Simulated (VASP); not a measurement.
# BaTiO3 (R3m) in VASP: single point with PBE

Aim: the single point of BaTiO3 with PBE.

All numbers are computed with VASP 6.6.1; they aren't measurements. Logs are shortened: lines on timing, memory, paths and dates and some standing lists are left out, and cuts for length are marked.

### Step 1. The cell of the first run

The structure is trigonal, space group R3m (No. 160). The conventional cell has a = 5.677 Å, b = 5.677 Å, c = 6.990 Å, α = 90.00°, β = 90.00°, γ = 120.00°. Within 3.7 Å of Ba (site symmetry 3m) lie 12 O at 2.77 to 2.93 Å and 8 Ti at 3.41 to 3.58 Å. Ti (site symmetry 3m) has 6 O at 1.88 to 2.15 Å within 2.5 Å. Within 2.5 Å of O (site symmetry m) lie 2 Ti at 1.88 to 2.15 Å.

### Step 2. Single point, PBE

File INCAR:

```
ALGO = Normal ; EDIFF = 1E-6
ENCUT = 1340 ; GGA = PE
GGA_COMPAT = F ; ISIF = 2
ISMEAR = 0 ; LASPH = T
LCHARG = T ; LELF = T
LREAL = F ; LVHAR = T
LWAVE = F ; NBANDS = 28
NELM = 120 ; PREC = Accurate
SIGMA = 0.02
```

File KPOINTS:

```
k-points
0
Gamma
  6 6 6
```

File POSCAR:

```
BaTiO3
1.0
    2.8387247954      1.6389385248      2.3298372614
   -2.8387247954      1.6389385248      2.3298372614
    0.0000000000     -3.2778770496      2.3298372614
Ba Ti O
1 1 3
Direct
    0.0013715972      0.0013715972      0.0013715972
    0.5140928986      0.5140928986      0.5140928986
    0.4878301514      0.9799762015      0.4878301514
    0.4878301514      0.4878301514      0.9799762015
    0.9799762015      0.4878301514      0.4878301514
```

Potentials or basis: VASP PAW PBE potentials, release 64 (Ba_sv, Ti_sv, O_h).

On the command line:

```bash
$ cat potpaw_PBE.64/Ba_sv/POTCAR potpaw_PBE.64/Ti_sv/POTCAR potpaw_PBE.64/O_h/POTCAR > POTCAR
$ mpirun -np 1 vasp_std > vasp.out
```

OUTCAR:

```text
EDIFF = 1E-6
   ENCUT = 1340
   GGA = PE
   ISIF = 2
   ISMEAR = 0
   LASPH = T
   LREAL = F
   NELM = 120
   PREC = Accurate

 ion  position               nearest neighbor table
   1  0.001  0.001  0.001-   3 2.77   5 2.77   4 2.77   4 2.84   4 2.84   3 2.84   5 2.84   3 2.84
                             5 2.84   5 2.93   3 2.93   4 2.93   2 3.41   2 3.45   2 3.45   2 3.45
   2  0.514  0.514  0.514-   3 1.88   5 1.88   4 1.88   3 2.15   5 2.15   4 2.15   1 3.41   1 3.45
                             1 3.45   1 3.45   1 3.51   1 3.51   1 3.51   1 3.58
   3  0.488  0.980  0.488-   2 1.88   2 2.15   1 2.77   1 2.84   1 2.84   1 2.93
   4  0.488  0.488  0.980-   2 1.88   2 2.15   1 2.77   1 2.84   1 2.84   1 2.93
   5  0.980  0.488  0.488-   2 1.88   2 2.15   1 2.77   1 2.84   1 2.84   1 2.93

  LATTYP: Found a trigonal (rhomboedric) cell.
 ALAT       =     4.0215195656
 COS(alpha) =     0.0034566255

  Lattice vectors:

 A1 = (   2.8387247954,   1.6389385248,   2.3298372614)
 A2 = (  -2.8387247954,   1.6389385248,   2.3298372614)
 A3 = (   0.0000000000,  -3.2778770496,   2.3298372614)

Analysis of symmetry for initial positions (statically):
=====================================================================
 Subroutine PRICEL returns:
 Original cell was already a primitive cell.

 Routine SETGRP: Setting up the symmetry group for a
 trigonal (rhombohedral) supercell.

 Subroutine GETGRP returns: Found  6 space group operations
 (whereof  6 operations were pure point group operations)
 out of a pool of 12 trial point group operations.

The static configuration has the point symmetry C_3v.

Analysis of symmetry for dynamics (positions and initial velocities):
=====================================================================
 Subroutine PRICEL returns:
 Original cell was already a primitive cell.

 Routine SETGRP: Setting up the symmetry group for a
 trigonal (rhombohedral) supercell.

 Subroutine GETGRP returns: Found  6 space group operations
 (whereof  6 operations were pure point group operations)
 out of a pool of 12 trial point group operations.

The dynamic configuration has the point symmetry C_3v.

 Subroutine INISYM returns: Found  6 space group operations
 (whereof  6 operations are pure point group operations),
 and found     1 'primitive' translations

----------------------------------------------------------------------------------------

                                     Primitive cell

  volume of cell :      65.0373

  direct lattice vectors                    reciprocal lattice vectors
     2.838724795  1.638938525  2.329837261     0.176135426  0.101691835  0.143071509
    -2.838724795  1.638938525  2.329837261    -0.176135426  0.101691835  0.143071509
     0.000000000 -3.277877050  2.329837261     0.000000000 -0.203383671  0.143071509

  length of vectors
     4.021519566  4.021519566  4.021519566     0.248665185  0.248665185  0.248665185

  position of ions in fractional coordinates (direct lattice)
     0.001371597  0.001371597  0.001371597
     0.514092899  0.514092899  0.514092899
     0.487830151  0.979976202  0.487830151
     0.487830151  0.487830151  0.979976202
     0.979976202  0.487830151  0.487830151

  ion indices of the primitive-cell ions
   primitive index   ion index
                 1           1
                 2           2
                 3           3
                 4           4
                 5           5

----------------------------------------------------------------------------------------

 KPOINTS: k-points

Automatic generation of k-mesh.
 Grid dimensions read from file:
 generate k-points for:    6    6    6

 Generating k-lattice:

  Cartesian coordinates                     Fractional coordinates (reciprocal lattice)
     0.029355904  0.016948639  0.023845252     0.166666667 -0.000000000 -0.000000000
    -0.029355904  0.016948639  0.023845252    -0.000000000  0.166666667 -0.000000000
     0.000000000 -0.033897278  0.023845252    -0.000000000 -0.000000000  0.166666667

  Length of vectors
     0.041444198  0.041444198  0.041444198

  Shift w.r.t. Gamma in fractional coordinates (k-lattice)
     0.000000000  0.000000000  0.000000000

 Subroutine IBZKPT returns following result:
 ===========================================

 Found     32 irreducible k-points:

 Following reciprocal coordinates:
            Coordinates               Weight
  0.000000  0.000000  0.000000      1.000000
  0.166667  0.000000 -0.000000      6.000000
  0.333333  0.000000  0.000000      6.000000
  0.500000  0.000000  0.000000      3.000000
  0.166667  0.166667 -0.000000      6.000000
  0.333333  0.166667  0.000000     12.000000
[... 16 lines left out ...]
  0.500000  0.500000  0.166667      6.000000
 -0.333333  0.500000  0.166667     12.000000
 [... further k-points ...]
   k-points           NKPTS =     32   k-points in BZ     NKDIM =     32   number of bands    NBANDS=     28
   number of dos      NEDOS =    301   number of ions     NIONS =      5
   total plane-waves  NPLWV = 110592
   dimension x,y,z NGX =    48 NGY =   48 NGZ =   48
   dimension x,y,z NGXF=    96 NGYF=   96 NGZF=   96
   ions per type =               1   1   3
   NGX,Y,Z   is equivalent  to a cutoff of  19.84, 19.84, 19.84 a.u.
   NGXF,Y,Z  is equivalent  to a cutoff of  39.69, 39.69, 39.69 a.u.
 SYSTEM =  unknown system
   PREC   = accura    normal or accurate (medium, high low for compatibility)
   ISTART =      0    job   : 0-new  1-cont  2-samecut
   ICHARG =      2    charge: 1-file 2-atom 10-const
   ISPIN  =      1    spin polarized calculation?
   LNONCOLLINEAR =      F non collinear calculations
   LSORBIT =      F    spin-orbit coupling
   LASPH  =      T    aspherical Exc in radial PAW
   ENCUT  = 1340.0 eV  98.49 Ry    9.92 a.u.  12.00 12.00 12.00*2*pi/ulx,y,z
   NELM   =    120;   NELMIN=  2; NELMDL= -5     # of ELM steps
   EDIFF  = 0.1E-05   stopping-criterion for ELM
   LREAL  =      F    real-space projection
   EDIFFG = 0.1E-04   stopping-criterion for IOM
   NSW    =      0    number of steps for IOM
   IBRION =     -1    ionic relax: 0-MD 1-quasi-New 2-CG
   NFREE  =      0    steps in history (QN), initial steepest desc. (CG)
   ISIF   =      2    stress and relaxation
   ISYM   =      2    0-nonsym 1-usesym 2-fastsym
   POTIM  = 0.5000    time-step for ionic-motion
   TEBEG  =    0.0;   TEEND  =   0.0 temperature during run
   PSTRESS=    0.0 pullay stress
   NELECT =      40.0000    total number of electrons
   NUPDOWN=      -1.0000    fix difference up-down
   EMIN   =  10.00;   EMAX   =-10.00  energy-range for DOS
   EFERMI =   0.00;   METHOD = LEGACY
   ISMEAR =     0;   SIGMA  =   0.02  broadening in eV -4-tet -1-fermi 0-gaus
   EFERMI_NEDOS =   21; number of points for ismear=-14 and -15
   IALGO  =     38    algorithm
   IMIX   =      4    mixing-type and parameters
     AMIX     =   0.40;   BMIX     =  1.00
     AMIX_MAG =   1.60;   BMIX_MAG =  1.00
  volume/ion in A,a.u.               =      13.01        87.78
  Fermi-wavevector in a.u.,A,eV,Ry     =   1.392218  2.630910 26.371776  1.938271
  Thomas-Fermi vector in A             =   2.515982
   LORBIT       =      0    0 simple, 1 ext, 2 COOP (PROOUT), +10 PAW based schemes
   GGA     = PE    functional components
   LHFCALC =     F    Hartree Fock is set to
   AEXX    =    0.0000 exact exchange contribution
   IVDW    =     0    specifies the selected vdW correction
   LEPSILON=     F    determine dielectric tensor
   LRPA    =     F    only Hartree local field effects (RPA)
 non-spin polarized calculation
 Gauss-broadening in eV      SIGMA  =   0.02
  energy-cutoff  :     1340.00
  volume of cell :       65.04
 maximum number of plane-waves:      7269
   NGX = 25   NGY = 25   NGZ = 25

 number of electron      40.0000001 magnetization

 Free energy of the ion-electron system (eV)
  ---------------------------------------------------
  ext. energy  EPLUGINS =         0.00000000
  ---------------------------------------------------
  free energy    TOTEN  =       -40.05243077 eV

  energy without entropy =      -40.05243077  energy(sigma->0) =      -40.05243077

 E-fermi :   4.0952     XC(G=0): -11.1692

 val. band max:        4.0140294080   @ k =   0.5000   0.5000   0.5000
 cond. band min:       6.4217995828   @ k =   0.0000   0.0000   0.0000
 fundamental gap:      2.4077701747
 Fermi energy:         4.0951530861

 k-point     1 :       0.0000    0.0000    0.0000
  band No.  band energies     occupation
      1     -52.3061      2.00000
      2     -28.5560      2.00000
      3     -28.5560      2.00000
      4     -28.5560      2.00000
      5     -20.8103      2.00000
      6     -12.7762      2.00000
[... 20 lines left out ...]
     27       9.0919      0.00000
     28      11.2408      0.00000

 k-point     2 :       0.1667    0.0000   -0.0000
  band No.  band energies     occupation
      1     -52.3059      2.00000
      2     -28.5685      2.00000
      3     -28.5556      2.00000
      4     -28.5555      2.00000
      5     -20.7832      2.00000
      6     -12.7935      2.00000
[... 20 lines left out ...]
     27       9.6076      0.00000
     28      11.8876      0.00000

 k-point     3 :       0.3333    0.0000    0.0000
  band No.  band energies     occupation
      1     -52.3054      2.00000
      2     -28.5933      2.00000
      3     -28.5546      2.00000
      4     -28.5545      2.00000
      5     -20.7281      2.00000
      6     -12.9044      2.00000
[... 20 lines left out ...]
     27      10.8118      0.00000
     28      12.3064      0.00000

 k-point     4 :       0.5000    0.0000    0.0000
  band No.  band energies     occupation
      1     -52.3052      2.00000
      2     -28.6056      2.00000
      3     -28.5541      2.00000
      4     -28.5540      2.00000
      5     -20.7000      2.00000
      6     -12.9809      2.00000
[... 578 lines left out ...]
     27      11.4747      0.00000
     28      12.4282      0.00000

 k-point    23 :       0.5000    0.5000    0.1667
  band No.  band energies     occupation
      1     -52.3040      2.00000
      2     -28.6018      2.00000
      3     -28.6016      2.00000
      4     -28.5642      2.00000
      5     -20.6133      2.00000
      6     -12.2965      2.00000
[... 20 lines left out ...]
     27      12.4883      0.00000
     28      12.8117      0.00000

 k-point    24 :      -0.3333    0.5000    0.1667
  band No.  band energies     occupation
      1     -52.3043      2.00000
      2     -28.6025      2.00000
      3     -28.5898      2.00000
      4     -28.5647      2.00000
      5     -20.6307      2.00000
      6     -12.4675      2.00000
[... 20 lines left out ...]
     27      12.1385      0.00000
     28      12.6057      0.00000

 [... further k-points ...]
[... 5 lines left out ...]
  --------------------------------------------------------------------------------------
  -------------------------------------------------------------------------------------
  Total        1.8167236      1.8167236      1.8137708      0.0000000      0.0000000     -0.0000000
  in kB       44.7544936     44.7544936     44.6817528      0.0000000      0.0000000     -0.0000000
  external PRESSURE =      44.7302467 kB  Pullay stress =       0.0000000 kB

 VOLUME and BASIS-vectors are now :
 -----------------------------------------------------------------------------
  energy-cutoff  :     1340.00
  volume of cell :       65.04
      direct lattice vectors                 reciprocal lattice vectors
     2.838724795  1.638938525  2.329837261     0.176135426  0.101691835  0.143071509
    -2.838724795  1.638938525  2.329837261    -0.176135426  0.101691835  0.143071509
     0.000000000 -3.277877050  2.329837261     0.000000000 -0.203383671  0.143071509

 POSITION                                       TOTAL-FORCE (eV/Angst)
 -----------------------------------------------------------------------------------
      0.00000      0.00000      0.00959        -0.000000     -0.000000     -0.040820
      0.00000      0.00000      3.59326        -0.000000      0.000000     -0.038205
     -1.39707      0.80660      4.55631        -0.010294      0.005943      0.026342
      0.00000     -1.61319      4.55631        -0.000000     -0.011886      0.026342
      1.39707      0.80660      4.55631         0.010294      0.005943      0.026342
 -----------------------------------------------------------------------------------
    total drift:                               -0.000000     -0.000000     -0.000349

  FREE ENERGIE OF THE ION-ELECTRON SYSTEM (eV)
  ---------------------------------------------------
  free  energy   TOTEN  =       -40.0524307695 eV

  energy  without entropy=      -40.0524307695  energy(sigma->0) =      -40.05243077
```

Run time: 2.9 min. Hardware: 1 thread of Intel Xeon Platinum 8375C at 2.90GHz (Ice Lake), shared host; peak memory 0.49 GiB.

Results:

```
Free energy            : -40.0524 eV
Pressure               : 4.5 GPa
Largest force          : 0.041 eV/Å
Band gap on the k mesh : 2.41 eV (least direct gap 2.84 eV)
```

Forces on the atoms (eV/Å):
```
Ba   0.000  0.000 -0.041
Ti   0.000  0.000 -0.038
O   -0.010  0.006  0.026
O    0.000 -0.012  0.026
O    0.010  0.006  0.026
```

Caveat: the cell stands under pressure; spin-orbit coupling is left out, which moves the levels of the heavy elements. A k mesh can miss the band edges.
